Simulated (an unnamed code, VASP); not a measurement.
**Two plane-wave programs on TiS2**

```
CELL_PARAMETERS angstrom
3.41416 0.00000 0.00000
-1.70708 2.95675 0.00000
0.00000 0.00000 19.74652
ATOMIC_POSITIONS crystal
Ti 0.33333 0.66667 0.50000
Ti 0.33333 0.66667 0.83343
Ti 0.33333 0.66667 0.16657
S 0.66667 0.33333 0.57190
S 0.66667 0.33333 0.90533
S 0.66667 0.33333 0.23848
S 0.00000 0.00000 0.76152
S 0.00000 0.00000 0.09467
S 0.00000 0.00000 0.42810
```

Alike in both runs: functional PBE; k mesh 12 × 12 × 2; occupations gaussian, width 0.1 eV; no spin polarisation.

The unnamed code relaxed the structure, and its values are those at the end. VASP's run is a single point on that final structure, the one shown.

|  | VASP | unnamed code |
| --- | --- | --- |
| version | VASP 6.6.1 | unnamed code |
| potentials or method | VASP PAW PBE potentials, release 64 (Ti_sv, S) | scalar-relativistic, plane waves, PAW |
| plane-wave cutoff (eV) | 500 | 420 |
| valence electrons in the cell | 72 | 72 |

The unnamed code gave:

- gap on the k mesh at the Fermi level (eV): none
- pressure (GPa): 0.0
- rms of the force components (eV/Å): 0.000

Estimate VASP's values.

gap on the k mesh at the Fermi level (eV): none; pressure (GPa): -0.1; rms of the force components (eV/Å): 0.004.

A gap of «none» marks a metal or a gap that the smearing closes. With one functional, cell and mesh, what is left measures potentials, basis and numerics. The unnamed code's warnings: structure snapped to symmetry.

Time and hardware:

- unnamed code: 88 s of wall time on 1 thread of an Intel Xeon Platinum 8375C (Ice Lake), started by `dft run input.yaml --threads 1 --pin off --max-ram 2560MiB --backend cpu --events-out ev --progress --plain --runs-dir out`.

Each time is that of a single run on a host shared with other jobs, which can slow it. The unnamed code's time covers its whole relaxation, of 4 steps. The unnamed code was a development build. These times show the scale of the cost.
